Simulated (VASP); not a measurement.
# SiB4C (P4/mmm) in VASP: a series of runs, part 3 of 3

VASP 6.6.1. Earlier steps stand in the parts before.

## 4. Single point, PBE, collinear spin

This run uses another cell than the first one, of 9.09 Å³/atom.

File INCAR:

```
SYSTEM = SiB4C
ALGO = Normal
EDIFF = 1E-7
ENCUT = 520
GGA = PE
ISIF = 2
ISMEAR = 0
ISPIN = 2
LASPH = .True.
LCHARG = .False.
LORBIT = 11
LREAL = .False.
LWAVE = .False.
MAGMOM = 0 0 0 0 0 1
NBANDS = 23
NELM = 150
PREC = Accurate
SIGMA = 0.1
```

File KPOINTS:

```
k-points
0
Gamma
  6 6 4
  0 0 0
```

File POSCAR:

```
SiB4C
1.0
    3.2877754649      0.0000000000      0.0000000000
    0.0000000000      3.2877754649      0.0000000000
    0.0000000000      0.0000000000      5.0457482858
Si B C
1 4 1
Direct
    0.0000000000      0.0000000000      0.0000000000
    0.0000000000      0.0000000000      0.6489226036
    0.5000000000      0.5000000000      0.1871361922
    0.5000000000      0.5000000000      0.8128638078
    0.0000000000      0.0000000000      0.3510773964
    0.5000000000      0.5000000000      0.5000000000
```

Potentials or basis: VASP PAW PBE potentials, release 64 (Si, B, C).

Command:

```bash
$ cat potpaw_PBE.64/Si/POTCAR potpaw_PBE.64/B/POTCAR potpaw_PBE.64/C/POTCAR > POTCAR
$ mpirun -np 1 vasp_std > vasp.out
```

OUTCAR:

```text
SYSTEM = SiB4C
   EDIFF = 1E-7
   ENCUT = 520
   GGA = PE
   ISIF = 2
   ISMEAR = 0
   ISPIN = 2
   LASPH = .True.
   LORBIT = 11
   LREAL = .False.
   NELM = 150
   PREC = Accurate

 ion  position               nearest neighbor table
   1  0.000  0.000  0.000-   2 1.77   5 1.77   4 2.51   3 2.51   3 2.51   4 2.51   3 2.51   4 2.51
                             3 2.51   4 2.51
   2  0.000  0.000  0.649-   5 1.50   1 1.77
   3  0.500  0.500  0.187-   6 1.58   4 1.89   1 2.51   1 2.51   1 2.51   1 2.51
   4  0.500  0.500  0.813-   6 1.58   3 1.89   1 2.51   1 2.51   1 2.51   1 2.51
   5  0.000  0.000  0.351-   2 1.50   1 1.77
   6  0.500  0.500  0.500-   3 1.58   4 1.58

  LATTYP: Found a simple tetragonal cell.
 ALAT       =     3.2877754649
 C/A-ratio  =     1.5346997810

  Lattice vectors:
[... 1441 lines left out ...]
      0.00000      0.00000      0.00000         0.000000     -0.000000      0.000000
      0.00000      0.00000      3.27430        -0.000000     -0.000000      0.012894
      1.64389      1.64389      0.94424         0.000000     -0.000000     -0.026213
      1.64389      1.64389      4.10151         0.000000      0.000000      0.026213
      0.00000      0.00000      1.77145         0.000000      0.000000     -0.012894
      1.64389      1.64389      2.52287         0.000000     -0.000000      0.000000
 -----------------------------------------------------------------------------------
    total drift:                                0.000000     -0.000000     -0.000000

  FREE ENERGIE OF THE ION-ELECTRON SYSTEM (eV)
  ---------------------------------------------------
  free  energy   TOTEN  =       -32.9309149185 eV

  energy  without entropy=      -32.9229636511  energy(sigma->0) =      -32.92693928

 total charge

# of ion       s       p       d       tot
------------------------------------------
    1        0.759   0.975   0.000   1.735
    2        0.806   1.156   0.000   1.962
    3        0.635   1.066   0.000   1.701
    4        0.635   1.066   0.000   1.701
    5        0.806   1.156   0.000   1.962
    6        0.918   1.385   0.000   2.304
--------------------------------------------------
tot          4.560   6.804   0.000  11.364

 magnetization (x)

# of ion       s       p       d       tot
------------------------------------------
    1        0.000   0.000   0.000   0.000
    2       -0.000   0.000   0.000   0.000
    3        0.000   0.000   0.000   0.000
    4        0.000   0.000   0.000   0.000
    5       -0.000   0.000   0.000   0.000
    6       -0.000  -0.000   0.000  -0.000
--------------------------------------------------
tot          0.000   0.000   0.000   0.000
```

Run time: 23 s. Hardware: 1 thread of Intel Xeon 6975P-C (Granite Rapids), shared host; peak memory 0.2 GiB.

What came out:

| Item | Value |
| --- | --- |
| Free energy | -32.9309 eV |
| Pressure | -0.1 GPa |
| Largest force | 0.026 eV/Å |
| Band gap on the k mesh | zero (filled and empty bands overlap) |
| Net moment | 0.00 μB per cell |
| Valence electrons inside the program's atomic spheres | Si 1.74; B 1.96, 1.70 (each value once); C 2.30 |

Forces on the atoms (eV/Å):
```
Si   0.000  0.000  0.000
B    0.000  0.000  0.013
B    0.000  0.000 -0.026
B    0.000  0.000  0.026
B    0.000  0.000 -0.013
C    0.000  0.000  0.000
```

Stress tensor (GPa, compression positive):
```
 0.12  0.00  0.00
 0.00  0.12  0.00
 0.00  0.00 -0.49
```

## 5. Relaxation of cell and atoms, PBE

This run uses another cell than the first one, of 9.09 Å³/atom.

File INCAR:

```
ALGO = Normal ; EDIFF = 1E-6
EDIFFG = -0.01 ; ENCUT = 600
GGA = PE ; IBRION = 2
ISIF = 3 ; ISMEAR = 0
LASPH = T ; LCHARG = F
LREAL = F ; LWAVE = F
NELM = 80 ; NSW = 100
PREC = Accurate ; SIGMA = 0.1
```

File KPOINTS:

```
k-points
0
Gamma
  12 12 8
```

POSCAR is that of step 4.

Command:

```bash
$ cat potpaw_PBE.64/Si/POTCAR potpaw_PBE.64/B/POTCAR potpaw_PBE.64/C/POTCAR > POTCAR
$ mpirun -np 1 vasp_std > vasp.out
```

Wall time 3.9 min (1 thread of Intel Xeon 6975P-C (Granite Rapids), shared host); peak memory 0.27 GiB.

Results (log left out):

```
Free energy                           : -32.9892 eV
Relaxed volume                        : 9.12 Å³/atom
Relaxed cell                          : a = 3.300 Å, b = 3.300 Å, c = 5.025 Å, α = 90.00°, β = 90.00°, γ = 90.00°
Space group after relaxing (to 0.1 Å) : P4/mmm (No. 123)
Energy gained by relaxing             : 0.7 meV/atom
Ionic steps                           : 11
Pressure after relaxing               : 0.0 GPa
Largest force after relaxing          : 0.006 eV/Å
Band gap on the k mesh                : zero (bands 10 and 11 overlap by 3.58 eV)
```

Forces on the atoms (eV/Å):
```
Si   0.000  0.000  0.000
B    0.000  0.000  0.006
B    0.000  0.000 -0.001
B    0.000  0.000  0.001
B    0.000  0.000 -0.006
C    0.000  0.000  0.000
```

The path:
| step | energy change (eV) | largest force (eV/Å) | pressure (GPa) | volume (Å³) |
| --- | --- | --- | --- | --- |
| 1 | 0.0000 | 0.1289 | -0.65 | 54.54 |
| 2 | 0.0001 | 0.1998 | 1.80 | 54.25 |
| 3 | -0.0019 | 0.1653 | 0.55 | 54.40 |
| 4 | -0.0039 | 0.1178 | 0.50 | 54.48 |
| 5 | -0.0039 | 0.1377 | 0.49 | 54.49 |
| 6 | -0.0025 | 0.3313 | -0.43 | 54.74 |
| 7 | -0.0043 | 0.0122 | 0.19 | 54.57 |
| 8 | -0.0044 | 0.0110 | 0.04 | 54.65 |
| 9 | -0.0044 | 0.0227 | -0.07 | 54.70 |
| 10 | -0.0044 | 0.0170 | 0.00 | 54.74 |
| 11 | -0.0044 | 0.0059 | -0.03 | 54.73 |

Final structure:
```
Si B C
1.0
     3.30000    0.00000    0.00000
     0.00000    3.30000    0.00000
     0.00000    0.00000    5.02538
Si B C
1 4 1
Cartesian
  0.0000 0.0000 0.0000
  0.0000 0.0000 3.2592
  1.6500 1.6500 0.9245
  1.6500 1.6500 4.1009
  0.0000 0.0000 1.7662
  1.6500 1.6500 2.5127
```

Levels at points of the mesh, in eV from the Fermi level:
```
           k point  band 6  band 7  band 8  band 9  band 10  band 11  band 12  band 13  band 14
(0.00, 0.00, 0.00)   -5.01   -4.37   -3.78    0.41     0.41     0.48     0.48     3.12     3.62
(0.50, 0.00, 0.00)   -7.77   -2.72   -1.33   -0.67    -0.39     1.23     1.31     2.17     3.12
(0.50, 0.50, 0.00)   -7.48   -6.53   -6.29   -2.86    -2.86    -2.71    -2.71     5.04     5.04
(0.00, 0.00, 0.50)   -4.39   -4.09   -4.09   -3.06    -3.06     3.58     3.58     3.66     3.70
(0.50, 0.00, 0.50)   -5.02   -1.93   -1.33   -0.60    -0.48    -0.08     0.26     0.64     1.72
(0.50, 0.50, 0.50)   -7.03   -6.85   -6.85   -5.61    -4.31     2.65     2.76     2.76     4.40
```

## 6. Summary

| task | spin | cell | k mesh | cutoff (eV) | gap on the mesh (eV) | pressure (GPa) | moment (μB) | largest force (eV/Å) |
| --- | --- | --- | --- | --- | --- | --- | --- | --- |
| single point | off | a = 3.302, b = 3.302, c = 5.026 Å, 6 atoms, atomic positions A | 12 × 12 × 8 | 520 | none | -0.1 | - | 0.02 |
| single point | collinear | a = 3.156, b = 3.156, c = 5.288 Å, 6 atoms, atomic positions B | 6 × 6 × 4 | 520 | none | 82.9 | 0.00 | 49.46 |
| single point | collinear | a = 3.288, b = 3.288, c = 5.046 Å, 6 atoms, atomic positions C | 6 × 6 × 4 | 520 | none | -0.1 | 0.00 | 0.03 |
| relaxation of cell and atoms | off | relaxed from a = 3.288, b = 3.288, c = 5.046 Å, 6 atoms, atomic positions C | 12 × 12 × 8 | 600 | none | 0.0 | - | 0.01 |

Alike in all rows: level PBE; potentials or basis VASP PAW PBE potentials, release 64 (Si, B, C); smearing gaussian 0.1 eV.

Caveats: atoms lie so close that the PAW spheres overlap strongly, which falsifies energies and pressures (at least some runs); the stress differs along the axes, from 2 to 244 GPa (at least some runs); forces of over 1 eV/Å act on the atoms, so gaps and moduli don't describe the material at rest (at least some runs).

Total energies depend on the potentials used, so only differences within one code and one set of settings carry meaning.
